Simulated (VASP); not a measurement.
# W18S36F (a cell with a defect) in VASP: single point with PBE

Aim: the single point of W18S36F (a cell with a defect) with PBE.

All numbers are computed with VASP 6.6.1; they aren't measurements. Logs are shortened: lines on timing, memory, paths and dates and some standing lists are left out, and cuts for length are marked.

## 1. The cell of the first run

The cell holds a defect, 55 atoms: a = 9.381 Å, b = 9.381 Å, c = 12.165 Å, α = 90.00°, β = 90.00°, γ = 120.00°.

## 2. Single point, PBE, collinear spin

Input file INCAR:

```
SYSTEM = W18S36F
ALGO     = Normal         ! electronic algorithm
EDIFF    = 1E-6           ! SCF threshold, eV
ENCUT    = 520            ! plane-wave cutoff, eV
GGA      = PE             ! functional
GGA_COMPAT= .False.      
ISIF     = 2              ! what is computed and relaxed
ISMEAR   = -1             ! smearing method
ISPIN    = 2              ! spin polarisation
LASPH    = .True.         ! aspherical terms in the spheres
LCHARG   = .False.        ! write CHGCAR
LMAXMIX  = 4              ! l up to which the mixer works
LORBIT   = 11             ! projections on sites
LREAL    = Auto         
LWAVE    = .False.        ! write WAVECAR
MAGMOM   = 0.01 0.01 0.02 0.03 0.04 0.02 0.04 0.02 0 0 0.02 0.03 0.02 0.03 0.04 0.02 0.01 0.01 0 0.01 0.01 0 0.01 0 0 0 0 0 0 0 0 0 0 0.01 0 0.06 0.06 0 0.01 0 0 0 0 0 0 0 0 0 0 0.01 0 0.01 0.01 0 0.17 ! initial moments
NBANDS   = 274            ! bands
NELM     = 200            ! most SCF steps
NUPDOWN  = 1.0            ! fixed moment
PREC     = Accurate       ! precision mode
SIGMA    = 0.01           ! smearing width, eV
```

Input file KPOINTS:

```
k-points
0
Gamma
  1 1 1
  0 0 0
```

Input file POSCAR:

```
W18S36F
1.0
    9.3812494600     -0.0000000900      0.0000000000
   -4.6906246600      8.1244004000      0.0000000000
    0.0000000000      0.0000000000     12.1647637100
W S F
18 36 1
Direct
    0.1173735744      0.2159818478      0.2534043466
    0.2162632427      0.1171921585      0.7463295808
    0.1178040544      0.5481632848      0.2535460674
    0.2117730801      0.4495712716      0.7388141039
    0.1165732969      0.8815907215      0.2550303544
    0.2159613730      0.7851492671      0.7457312954
    0.4497476514      0.2114707493      0.2609417721
    0.5484401940      0.1176191475      0.7462013415
    0.4516653619      0.5475318573      0.2558998328
    0.5478475622      0.4514768929      0.7438241478
    0.4504651791      0.8826720358      0.2571285456
    0.5476540942      0.7831627857      0.7438798826
    0.7853372945      0.2156783251      0.2540067422
    0.8818717920      0.1163834908      0.7447221513
    0.7833240569      0.5473583097      0.2558311920
    0.8829741994      0.4502771773      0.7426204253
    0.7829701394      0.8813647430      0.2532400196
    0.8816569420      0.7827801150      0.7464807551
    0.1026091660      0.2235561912      0.6150526371
    0.2311461044      0.1048332159      0.1271219924
    0.1051267567      0.2309678151      0.8726217996
    0.2237251990      0.1023343237      0.3846900040
    0.1038590116      0.5655950942      0.6139204327
    0.2316934102      0.4389679047      0.1247402774
    0.1043718104      0.5603537228      0.8721087604
    0.2278027030      0.4370501016      0.3827073103
    0.1043467416      0.8954382664      0.6177983543
    0.2295235502      0.7719983890      0.1259630714
    0.1045338832      0.8951186120      0.8756262147
    0.2265301022      0.7696675093      0.3834298069
    0.4373308376      0.2276075708      0.6170279324
    0.5605284211      0.1040601163      0.1276411147
    0.4392435425      0.2315150592      0.8749941432
    0.5657944983      0.1035722034      0.3858237703
    0.4377792392      0.5624076627      0.6131944013
    0.5587551624      0.4271500516      0.1324766381
    0.4274971105      0.5586113208      0.8672461095
    0.5626048704      0.4374879223      0.3865451160
    0.4374973022      0.8967789228      0.6167214735
    0.5579228554      0.7715604527      0.1281479885
    0.4384495981      0.8950153465      0.8746915480
    0.5627788272      0.7709415763      0.3837496651
    0.7699478905      0.2263417580      0.6163256582
    0.8953016276      0.1042549652      0.1241078771
    0.7722695727      0.2293258552      0.8737929691
    0.8956197003      0.1040543350      0.3819347511
    0.7712570096      0.5625797406      0.6159752198
    0.8952149529      0.4381708071      0.1250408998
    0.7718817988      0.5577578463      0.8715741015
    0.8969473273      0.4372261220      0.3830105632
    0.7717239319      0.8940934360      0.6168696063
    0.8944168906      0.7690135607      0.1259336422
    0.7692809006      0.8941949820      0.8738030802
    0.8942587040      0.7714219846      0.3828567583
    0.6050838031      0.6045516977     -0.0000412667
```

Potentials or basis: VASP PAW PBE potentials, release 64 (W_sv, S, F).

The run is started by

```
> cat potpaw_PBE.64/W_sv/POTCAR potpaw_PBE.64/S/POTCAR potpaw_PBE.64/F/POTCAR > POTCAR
> mpirun -np 1 vasp_gam > vasp.out
```

OUTCAR:

```text
SYSTEM = W18S36F
   EDIFF = 1E-6
   ENCUT = 520
   GGA = PE
   ISIF = 2
   ISMEAR = -1
   ISPIN = 2
   LASPH = .True.
   LORBIT = 11
   LREAL = Auto
   NELM = 200
   NUPDOWN = 1.0
   PREC = Accurate

 ion  position               nearest neighbor table
   1  0.117  0.216  0.253-  46 2.39  20 2.39  26 2.39  44 2.39  24 2.39  22 2.40  13 3.11   3 3.11
                             9 3.12   5 3.13  17 3.14   7 3.14
   2  0.216  0.117  0.746-  27 2.39  21 2.39  31 2.39  29 2.39  33 2.39  19 2.40   6 3.11   8 3.11
                            10 3.12  14 3.13  18 3.14   4 3.14
   3  0.118  0.548  0.254-  26 2.39  50 2.39  48 2.39  28 2.39  30 2.39  24 2.40   1 3.11  13 3.12
                            11 3.13   5 3.13  15 3.13   9 3.14
   4  0.212  0.450  0.739-  37 2.35  23 2.37  19 2.37  35 2.39  25 2.40  21 2.41  16 3.09  14 3.11
                             6 3.13   2 3.14  12 3.14  10 3.14
   5  0.117  0.882  0.255-  54 2.38  30 2.39  22 2.39  20 2.39  52 2.39  28 2.39   7 3.11  11 3.13
                            17 3.13  15 3.13   1 3.13   3 3.13
   6  0.216  0.785  0.746-  27 2.38  25 2.39  39 2.39  41 2.39  29 2.39  23 2.40   2 3.11   8 3.12
                            12 3.12  18 3.13   4 3.13  16 3.13
   7  0.450  0.211  0.261-  36 2.35  34 2.37  22 2.37  38 2.39  32 2.40  20 2.41  11 3.09   5 3.11
                            13 3.13   1 3.14  15 3.14   9 3.14
   8  0.548  0.118  0.746-  31 2.39  39 2.39  41 2.39  45 2.39  43 2.39  33 2.40   2 3.11   6 3.12
                            16 3.13  14 3.13  12 3.13  10 3.13
   9  0.452  0.548  0.256-  36 2.38  26 2.38  42 2.39  40 2.39  24 2.40  38 2.40  15 3.11  17 3.12
[... 21 lines left out ...]
  21  0.105  0.231  0.873-   2 2.39  14 2.39   4 2.41
  22  0.224  0.102  0.385-   7 2.37   5 2.39   1 2.40
  23  0.104  0.566  0.614-   4 2.37  16 2.38   6 2.40
  24  0.232  0.439  0.125-   1 2.39   9 2.40   3 2.40
[... 9 lines left out ...]
  34  0.566  0.104  0.386-   7 2.37  11 2.38  13 2.40
  35  0.438  0.562  0.613-   4 2.39  12 2.40  10 2.40
  36  0.559  0.427  0.132-  55 2.20   7 2.35  15 2.36   9 2.38
  37  0.427  0.559  0.867-  55 2.20   4 2.35  12 2.36  10 2.38
  38  0.563  0.437  0.387-   7 2.39  15 2.40   9 2.40
  39  0.437  0.897  0.617-  12 2.39   8 2.39   6 2.39
  40  0.558  0.772  0.128-  11 2.37  17 2.38   9 2.39
  41  0.438  0.895  0.875-   8 2.39   6 2.39  12 2.40
  42  0.563  0.771  0.384-  11 2.38   9 2.39  17 2.39
  43  0.770  0.226  0.616-  16 2.38  14 2.39   8 2.39
[... 9 lines left out ...]
  53  0.769  0.894  0.874-  18 2.39  14 2.39  12 2.40
  54  0.894  0.771  0.383-   5 2.38  15 2.39  17 2.39
  55  0.605  0.605  1.000-  36 2.20  37 2.20

  LATTYP: Found a hexagonal cell.
 ALAT       =     9.3812494600
 C/A-ratio  =     1.2967103968

  Lattice vectors:

 A1 = (   9.3812494600,  -0.0000000900,   0.0000000000)
 A2 = (  -4.6906246600,   8.1244004000,   0.0000000000)
 A3 = (   0.0000000000,   0.0000000000,  12.1647637100)

Analysis of symmetry for initial positions (statically):
=====================================================================
[... 269 lines left out ...]

 val. band max:        7.9671467735   @ k =   0.0000   0.0000   0.0000
 cond. band min:       8.0390240713   @ k =   0.0000   0.0000   0.0000
 fundamental gap:      0.0718772978
 Fermi energy:         8.3442918708

 spin component 1

 k-point     1 :       0.0000    0.0000    0.0000
  band No.  band energies     occupation
      1     -66.5793      1.00000
      2     -66.5789      1.00000
      3     -66.5699      1.00000
      4     -66.5696      1.00000
      5     -66.5687      1.00000
      6     -66.5682      1.00000
[... 241 lines left out ...]
    248       9.6990      0.00000
    249       9.8885      0.00000
 Fermi energy:         7.7934895854

 spin component 2

 k-point     1 :       0.0000    0.0000    0.0000
  band No.  band energies     occupation
      1     -66.5650      1.00000
      2     -66.5646      1.00000
      3     -66.5564      1.00000
      4     -66.5560      1.00000
      5     -66.5539      1.00000
      6     -66.5535      1.00000
[... 241 lines left out ...]
    248       9.7290      0.00000
    249       9.8979      0.00000
 [bands above 249 left out]

------------------------ aborting loop because EDIFF is reached ----------------------------------------

  FORCE on cell =-STRESS in cart. coord.  units (eV):
  Direction    XX          YY          ZZ          XY          YZ          ZX
  --------------------------------------------------------------------------------------
  -------------------------------------------------------------------------------------
  Total       58.6142975     58.4581858     45.4741373     -0.1329591     -1.0628926      1.7887104
  in kB      101.2881101    101.0183422     78.5813295     -0.2297593     -1.8367256      3.0909710
  external PRESSURE =      93.6292606 kB  Pullay stress =       0.0000000 kB

 VOLUME and BASIS-vectors are now :
 -----------------------------------------------------------------------------
  energy-cutoff  :      520.00
  volume of cell :      927.16
      direct lattice vectors                 reciprocal lattice vectors
     9.381249460 -0.000000090  0.000000000     0.106595610  0.061543003  0.000000000
    -4.690624660  8.124400400  0.000000000     0.000000001  0.123086007  0.000000000
     0.000000000  0.000000000 12.164763710     0.000000000  0.000000000  0.082204638

 POSITION                                       TOTAL-FORCE (eV/Angst)
 -----------------------------------------------------------------------------------
      0.08802      1.75472      3.08260        -0.023078     -0.004472     -0.002130
      1.47912      0.95212      9.07892         0.006472     -0.021079      0.002544
     -1.46608      4.45350      3.08433        -0.014748     -0.014492     -0.017805
     -0.12207      3.65250      8.98750         0.003845     -0.022720     -0.004441
     -3.04161      7.16240      3.10238        -0.019287     -0.010613     -0.001216
     -1.65685      6.37887      9.07164         0.004553     -0.006810      0.001065
[... 47 lines left out ...]
      4.77081      6.26734      4.65736        -0.025735     -0.033819     -0.014021
      2.84072      4.91162     12.16426         0.489725      0.859470     -0.005036
 -----------------------------------------------------------------------------------
    total drift:                               -0.006348     -0.007211      0.002566

  FREE ENERGIE OF THE ION-ELECTRON SYSTEM (eV)
  ---------------------------------------------------
  free  energy   TOTEN  =      -424.2035782158 eV

  energy  without entropy=     -424.2035782158  energy(sigma->0) =     -424.20357822

 total charge

# of ion       s       p       d       tot
------------------------------------------
    1        2.321   6.342   3.439  12.102
    2        2.321   6.342   3.439  12.102
    3        2.321   6.342   3.439  12.102
    4        2.326   6.349   3.463  12.138
    5        2.323   6.344   3.443  12.110
    6        2.321   6.343   3.441  12.104
[... 47 lines left out ...]
   54        1.360   2.383   0.000   3.743
   55        1.758   4.312   0.000   6.070
--------------------------------------------------
tot         92.591 203.990  61.984 358.565

 magnetization (x)

# of ion       s       p       d       tot
------------------------------------------
    1        0.002   0.000   0.029   0.031
    2        0.002   0.000   0.029   0.031
    3        0.001   0.000   0.027   0.028
    4        0.003   0.001   0.044   0.048
    5        0.002   0.000   0.040   0.043
    6        0.002   0.000   0.033   0.035
[... 47 lines left out ...]
   54        0.001   0.005   0.000   0.006
   55        0.000   0.021   0.000   0.021
--------------------------------------------------
tot          0.071   0.194   0.574   0.840
```

It took 19 min on 1 thread of AMD EPYC 7R43 (Zen 3), shared host; peak memory 1.2 GiB.

What came out:

| Property | Result |
| --- | --- |
| Free energy | -424.2036 eV |
| Pressure | 9.4 GPa |
| Largest force | 0.989 eV/Å |
| Net moment | 1.00 μB per cell |
| Site moments | W +0.03, +0.05, +0.04, +0.02 (each value once); S +0.01, +0.00 (each value once); F +0.02 μB |
| Valence electrons inside the program's atomic spheres | W 12.10, 12.14, 12.11, 12.13 (each value once); S 3.74, 3.75, 3.73, 3.71, 3.72 (each value once); F 6.07 |

Forces in eV/Å, atoms in the order of the input:
```
W   -0.023 -0.004 -0.002
W    0.006 -0.021  0.003
W   -0.015 -0.014 -0.018
W    0.004 -0.023 -0.004
W   -0.019 -0.011 -0.001
W    0.005 -0.007  0.001
W   -0.021 -0.010  0.006
W   -0.005 -0.020  0.017
W   -0.025 -0.001 -0.018
W    0.012 -0.021  0.019
W   -0.025  0.003  0.020
W    0.009 -0.052  0.057
W   -0.009  0.001  0.000
W    0.001 -0.022  0.001
W   -0.049 -0.018 -0.054
W    0.015 -0.021 -0.022
W   -0.020 -0.013 -0.005
W   -0.002 -0.023  0.006
S    0.004 -0.028 -0.010
S   -0.014 -0.008  0.003
S    0.001 -0.018 -0.002
S   -0.027 -0.011  0.010
S    0.012 -0.002 -0.015
S   -0.004 -0.015 -0.029
S    0.005 -0.016 -0.009
S   -0.018 -0.004 -0.007
S    0.004 -0.016 -0.001
S   -0.012  0.001 -0.004
S    0.002 -0.017  0.005
S   -0.028 -0.021  0.009
S    0.005 -0.017  0.007
S   -0.017 -0.003  0.010
S   -0.010 -0.010  0.029
S   -0.008  0.009  0.014
S    0.013 -0.020  0.025
S   -0.080 -0.046 -0.057
S    0.003 -0.092  0.061
S   -0.024  0.001 -0.026
S    0.021 -0.026  0.021
S   -0.044  0.019  0.020
S   -0.002 -0.022  0.021
S   -0.013 -0.012  0.003
S   -0.003 -0.034 -0.009
S   -0.014 -0.007 -0.004
S    0.008 -0.008  0.002
S   -0.018 -0.005  0.001
S   -0.006 -0.016 -0.003
S   -0.018 -0.013 -0.020
S    0.039 -0.033 -0.022
S   -0.033  0.005 -0.020
S   -0.017 -0.038  0.015
S   -0.022 -0.001 -0.012
S    0.011 -0.020  0.010
S   -0.026 -0.034 -0.014
F    0.490  0.859 -0.005
```

Caveat: the k points lie up to 0.77 Å⁻¹ apart; spin-orbit coupling is left out, which moves the levels of the heavy elements; the total moment is fixed, so each spin has its own Fermi level and the state may be an excited one.
